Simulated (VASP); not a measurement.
# Fe: single point with PBE

Crystal: Fe.

```
Fe
1.0
     2.46155    0.00000    0.00000
    -1.23078    2.13177    0.00000
     0.00000    0.00000    3.89258
Fe
2
Cartesian
  0.0000 1.4212 0.9731
  1.2308 0.7106 2.9194
```

This isn't the form of Fe at room conditions, which is bcc.

```
Program                : VASP 6.6.1
Task                   : single point
Functional             : PBE
Potentials or basis    : VASP PAW PBE potentials, release 64 (Fe)
Cutoff                 : 520 eV
k mesh                 : 24 × 24 × 13
Occupations            : fermi-dirac, width 0.1 eV
Spin                   : no spin polarisation
Dipole correction      : no
Further INCAR settings : ALGO = Normal; EDIFF = 1e-07; NBANDS = 15
```

| Property | Result |
| --- | --- |
| Pressure | -0.7 GPa |
| Band gap on the k mesh | zero (bands 8 and 9 overlap by 1.87 eV) |

Levels at points of the mesh, in eV from the Fermi level:
| k point | band 5 | band 6 | band 7 | band 8 | band 9 | band 10 | band 11 | band 12 |
| --- | --- | --- | --- | --- | --- | --- | --- | --- |
| (0.00, 0.00, 0.00) | -1.51 | -1.18 | -1.18 | -0.84 | -0.84 | 0.54 | 0.71 | 0.71 |
| (0.50, 0.00, 0.00) | -1.94 | -1.51 | -1.06 | 0.82 | 1.04 | 1.07 | 2.68 | 4.82 |

Wall time 56 s on 1 thread of Intel(R) Xeon(R) 6975P-C (Granite Rapids) (shared host), peak memory 0.22 GiB.

Caveat: the run has no spin polarisation. Spin polarisation is off, so any magnetic state and its effect on volume and gap are missing.
